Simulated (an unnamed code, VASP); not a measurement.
# One calculation of SnO3, two programs

```
Sn O
1.0
     4.66427    0.00000    0.00000
     0.00000    4.66427    0.00000
     0.00000    0.00000    4.66427
Sn O
2 6
Direct
  0.50000 0.50000 0.50000
  0.00000 0.00000 0.00000
  0.50000 0.25000 0.00000
  0.50000 0.75000 0.00000
  0.25000 0.00000 0.50000
  0.75000 0.00000 0.50000
  0.00000 0.50000 0.25000
  0.00000 0.50000 0.75000
```

Change from the starting cell: species swapped into the Mo3Ir type (Pm-3n, No. 223).

Alike in both runs: task relaxation of cell and atoms; functional PBE; k mesh 4 × 4 × 4; occupations gaussian, width 0.1 eV; no spin polarisation.

|  | VASP | unnamed code |
| --- | --- | --- |
| version | VASP 6.6.1 | unnamed code |
| potentials or method | VASP PAW PBE potentials, release 64 (Sn_d, O) | scalar-relativistic, plane waves, PAW |
| plane-wave cutoff (eV) | 600 | 420 |
| valence electrons in the cell | 64 | 64 |

|  | VASP | unnamed code | unnamed code less VASP |
| --- | --- | --- | --- |
| gap on the k mesh at the Fermi level, each at its own relaxed structure (eV) | none | none | - |
| relaxed volume (Å³/atom) | 9.42 | 9.43 | +0.008 |
| relaxed length of the cell vector where the two differ most in proportion (Å) | 4.224 | 4.225 | +0.0012 |

A gap of «none» marks a metal or a gap that the smearing closes.

Noted on VASP's run: the volume moved by over 15 %.

Time and hardware:

|  | VASP | unnamed code |
| --- | --- | --- |
| wall time | not given | 15 s |
| run on | 1 core | 1 thread |
| processor | AMD EPYC 7R13 (Zen 3) | Intel Xeon Platinum 8375C (Ice Lake) |
| launch command | `mpirun -np 1 vasp_std > vasp.out` | `dft run input.yaml --threads 1 --pin off --max-ram 2560MiB --backend cpu --events-out ev --progress --plain --runs-dir out` |

Each run was timed once on a shared host, so it is rough. The unnamed code's time covers its whole relaxation, of 7 steps. The unnamed code was a development build. These times show the scale of the cost.
